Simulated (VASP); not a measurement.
Here is a VASP 6.6.1 calculation.

File INCAR:

```
PREC     = Accurate       # precision mode
ENCUT    = 520            # plane-wave cutoff, eV
EDIFF    = 1E-7           # SCF threshold, eV
ISMEAR   = -1             # smearing method
SIGMA    = 0.01           # smearing width, eV
LREAL    = Auto         
LASPH    = T              # aspherical terms in the spheres
NELM     = 150            # most SCF steps
ALGO     = Normal         # electronic algorithm
ISIF     = 2              # what is computed and relaxed
LWAVE    = F              # write WAVECAR
LCHARG   = F              # write CHGCAR
ISPIN    = 2              # spin polarisation
MAGMOM   = 0 0 0 0 0 0 0 0 0.06 0.04 0.08 0.06 0.06 0.1 0.07 0.06 0 0 0 0 0 0 -0.01 0 0 0 -0.01 0 -0.01 -0.01 0 0.01 -0.01 -0.01 0 0 0 0 -0.01 0 0 # initial moments
LORBIT   = 11             # projections on sites
NUPDOWN  = 1.0            # fixed moment
LMAXMIX  = 4              # l up to which the mixer works
GGA      = PE             # functional
NBANDS   = 172            # bands
```

KPOINTS

```
Automatic mesh
0
Gamma
  1 1 1
  0.25 0.25 0.25
```

Contents of POSCAR:

```
Li8Nb8CuO24
1.0
    2.5949501400      1.4981951600      4.6722232500
   -5.1899002700      2.9963903200      9.3444465000
    0.0000000000     -5.9927806400      9.3444465000
Li Nb O Cu
8 8 24 1
Direct
    0.6814646375      0.3595241561      0.3204196553
    0.2189495277      0.1141714158      0.1108509041
    0.7206916613      0.3681382886      0.8564543934
    0.2304676671      0.1134135499      0.6082570572
    0.7168819362      0.8622126774      0.3624453460
    0.2240419244      0.6133957459      0.1086021707
    0.7177865782      0.8625366144      0.8610677953
    0.2357554841      0.6201441944      0.6142822226
    1.0225410584      0.5154147785      0.4972849871
    0.4952060494      0.2490703819      0.2465157173
    0.9946612534      0.5119651792      0.9976011796
    0.4918980866      0.2556213882      0.7641200638
    0.9908815388      1.0065299191      0.5008800524
    0.5005827953      0.7643944315      0.2487832332
    1.0140600385      1.0040957006      0.9948692559
    0.4920912242      0.7549121593      0.7538317970
    0.2819218529      0.3243532882      0.4399727871
    0.6422620371      0.4426920098      0.1283619781
    0.8802569075      0.1403145275      0.3186402278
    0.3881765500      0.0686139381      0.3875415160
    0.7708886844      0.1926015034      0.0687750803
    0.1195544759      0.3862489720      0.2034609370
    0.2846153994      0.3187629180      0.9465437625
    0.6544110396      0.4478964198      0.6411261033
    0.9044929935      0.1382641508      0.8161574537
    0.3900680076      0.0696617988      0.8932678582
    0.7794840524      0.1815825628      0.5807972145
    0.1522036948      0.3895448491      0.6960915311
    0.2820846188      0.8233278103      0.4411120837
    0.6510612229      0.9429479192      0.1319185866
    0.9041894721      0.6465520259      0.3177185045
    0.4190346372      0.5621216248      0.3908890930
    0.7765893194      0.6884814560      0.0748612056
    0.1439567614      0.8886328710      0.1949711704
    0.2873088451      0.8186928516      0.9430458150
    0.6383585779      0.9442600201      0.6363605193
    0.8944028109      0.6405534576      0.8169792675
    0.3879780480      0.5693884635      0.8909317621
    0.7842084036      0.6944795642      0.5720282447
    0.1415829236      0.8827801042      0.6948667534
    0.8200961289      0.3897482558      0.4486900077
```

Potentials or basis: VASP PAW PBE potentials, release 64 (Li_sv, Nb_sv, O, Cu).

Run with:

```bash
$ cat potpaw_PBE.64/Li_sv/POTCAR potpaw_PBE.64/Nb_sv/POTCAR potpaw_PBE.64/O/POTCAR potpaw_PBE.64/Cu/POTCAR > POTCAR
$ mpirun -np 1 vasp_std > vasp.out
```

**Question.** Predict the largest force.

**Answer.** 0.054 eV/Å.

Forces on the atoms (eV/Å):
```
Li   0.009 -0.016  0.029
Li  -0.001 -0.005 -0.001
Li   0.003  0.007 -0.004
Li  -0.005  0.006 -0.003
Li   0.005  0.002 -0.002
Li   0.003  0.004 -0.005
Li   0.000  0.003 -0.006
Li   0.003 -0.003 -0.014
Nb   0.009 -0.020  0.040
Nb  -0.004  0.014  0.023
Nb   0.012 -0.007  0.023
Nb   0.002 -0.001  0.014
Nb  -0.010 -0.002  0.028
Nb   0.007  0.003  0.014
Nb  -0.001 -0.006  0.023
Nb   0.020  0.004  0.019
O   -0.005  0.002  0.001
O    0.006  0.023 -0.021
O    0.003 -0.013 -0.005
O   -0.014 -0.009 -0.013
O    0.011 -0.005 -0.010
O    0.002  0.017 -0.013
O   -0.008  0.013 -0.009
O    0.013 -0.014  0.018
O   -0.013 -0.004 -0.009
O   -0.013 -0.001 -0.003
O    0.020 -0.041 -0.029
O    0.010  0.012  0.002
O   -0.013  0.010  0.004
O    0.014  0.004 -0.008
O   -0.014  0.003 -0.005
O   -0.028  0.001 -0.017
O    0.013 -0.007 -0.013
O    0.000  0.015 -0.012
O   -0.003  0.010 -0.009
O    0.013 -0.008 -0.006
O   -0.013 -0.014 -0.007
O   -0.020  0.007 -0.006
O   -0.001 -0.022 -0.001
O   -0.004  0.008 -0.004
Cu  -0.008  0.029 -0.003
```

Caveat: the k points lie up to 1.14 Å⁻¹ apart, too coarse for converged energies, forces and pressures; the total moment is fixed, so each spin has its own Fermi level and the state may be an excited one.

The PBE single point behind this (41 atoms in its input) took 17 min on one MPI rank of Intel Xeon Platinum 8259CL (Skylake/Cascade Lake). The host was shared, so the time is rough.
